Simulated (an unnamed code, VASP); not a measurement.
# Sc2GaAs3 in VASP and in the unnamed code

```xyz
6
Lattice="4.5094 0.0000 0.0000 -2.2547 3.9052 0.0000 0.0000 0.0000 8.0922" Properties=species:S:1:pos:R:3 pbc="T T T"
Sc    0.0000    0.0000    5.4476
Sc    0.0000    0.0000    2.6446
Ga    0.0000    2.6035    0.0000
As    0.0000    2.6035    4.0461
As    2.2547    1.3017    4.0461
As    0.0000    0.0000    0.0000
```

Alike in both runs: functional PBE; k mesh 6 × 6 × 2; occupations gaussian, width 0.1 eV; no spin polarisation.

The unnamed code relaxed the structure, and its values are those at the end. VASP's run is a single point on that final structure, the one shown.

```csv
,VASP,unnamed code
version,VASP 6.6.1,unnamed code
potentials or method,"VASP PAW PBE potentials, release 64 (Sc_sv, Ga_d, As)","scalar-relativistic, plane waves, PAW"
plane-wave cutoff (eV),500,420
valence electrons in the cell,50,80
```

VASP gave:

```
gap on the k mesh at the Fermi level (eV) : none
pressure (GPa)                            : 0.2
rms of the force components (eV/Å)        : 0.006
```

Task: Estimate the unnamed code's values.

Result: gap on the k mesh at the Fermi level (eV): none; pressure (GPa): 0.0; rms of the force components (eV/Å): 0.003.

A gap of «none» marks a metal or a gap that the smearing closes. VASP's potentials hold 50 valence electrons a cell and the unnamed code's 80, so a difference there can come from the potentials and not from the codes.

The k mesh is coarse, so the values compare programs but aren't converged.

Cost of the runs:

|  | VASP | unnamed code |
| --- | --- | --- |
| wall time | not given | 136 s |
| run on | 1 core | 1 thread |
| processor | Intel Xeon 6975P-C (Granite Rapids) | Intel Xeon at 2.5 GHz (Skylake/Cascade Lake) |
| launch command | `mpirun -np 1 vasp_std > vasp.out` | `dft run input.yaml --threads 1 --pin off --max-ram 2560MiB --backend cpu --events-out ev --progress --plain --runs-dir out` |

Each time is that of a single run on a shared host, so it is rough. The unnamed code's time covers its whole relaxation, of 7 steps. The unnamed code was a development build. These times show the scale of the cost.
